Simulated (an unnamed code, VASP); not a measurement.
**Two plane-wave programs on Ta**

```xyz
1
Lattice="-1.6232 1.6232 1.6232 1.6232 -1.6232 1.6232 1.6232 1.6232 -1.6232" Properties=species:S:1:pos:R:3 pbc="T T T"
Ta    0.0000    0.0000    0.0000
```

Alike in both runs: functional LDA; k mesh 8 × 8 × 8; occupations gaussian, width 0.1 eV; no spin polarisation.

The unnamed code relaxed the structure, and its values are those at the end. VASP's run is a single point on that final structure, the one shown.

```csv
,VASP,unnamed code
version,VASP 6.6.1,unnamed code
potentials or method,"VASP PAW LDA potentials, release 64 (Ta_pv), cutoff 500 eV","scalar-relativistic, plane waves, PAW"
valence electrons in the cell,11,13
```

```csv
,VASP,unnamed code,unnamed code less VASP
gap on the k mesh at the Fermi level (eV),none,none,-
pressure (GPa),1.1,0.1,-1.00
```

LDA's correlation is that of Perdew and Zunger in VASP and of Perdew and Wang (1992) in the unnamed code. A gap of «none» marks a metal or a gap that the smearing closes. VASP's potentials hold 11 valence electrons a cell and the unnamed code's 13, so a difference there can come from the potentials and not from the codes.

Neither program's run includes spin-orbit coupling.

Run times:

- unnamed code: 2 s of wall time on 1 thread of an Arm Neoverse V2, started by `dft run input.yaml --threads 1 --pin off --max-ram 3072MiB --backend cpu --events-out ev --progress --plain --runs-dir out`.

Each run was timed once on a shared host, so it is rough. The unnamed code's time covers its whole relaxation, of 5 steps. The unnamed code was a development build.
